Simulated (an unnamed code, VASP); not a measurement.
# GaN in VASP and in the unnamed code

```
CELL_PARAMETERS angstrom
3.17405 0.00000 0.00000
-1.58703 2.74881 0.00000
0.00000 0.00000 21.34000
ATOMIC_POSITIONS crystal
Ga 0.33333 0.66667 0.64740
N 0.00000 0.00000 0.64790
```

Alike in both runs: task single point; functional r2SCAN; dispersion rVV10; k mesh 12 × 12 × 1; occupations gaussian, width 0.04 eV; no spin polarisation.

|  | VASP | unnamed code |
| --- | --- | --- |
| version | VASP 6.6.1 | unnamed code |
| potentials or method | VASP PAW PBE potentials, release 64 (Ga_d, N) | scalar-relativistic, plane waves, PAW |
| plane-wave cutoff (eV) | 580 | 500 |
| valence electrons in the cell | 18 | 18 |

|  | VASP | unnamed code | unnamed code less VASP |
| --- | --- | --- | --- |
| gap on the k mesh at the Fermi level (eV) | 2.76 | 2.76 | +0.005 |
| least direct gap on the mesh (eV) | 2.90 | 2.92 | +0.016 |
| rms of the force components (eV/Å) | 0.024 | 0.025 | +0.0012 |

VASP's potentials were made for PBE, not for r2SCAN. Atom by atom the forces differ by 0.001 eV/Å (rms over components). The unnamed code's warnings: xc potential rough in thin density.

Run times:

- unnamed code: 25 s of wall time on 2 threads of an Intel Xeon Platinum 8375C (Ice Lake), started by `dft run input.yaml --threads 2 --pin off --max-ram 5120MiB --backend cpu --events-out ev --progress --plain --runs-dir out`.

Each run was timed once on a shared host, so it is rough. A time includes anything else that the run computed. The unnamed code was a development build.
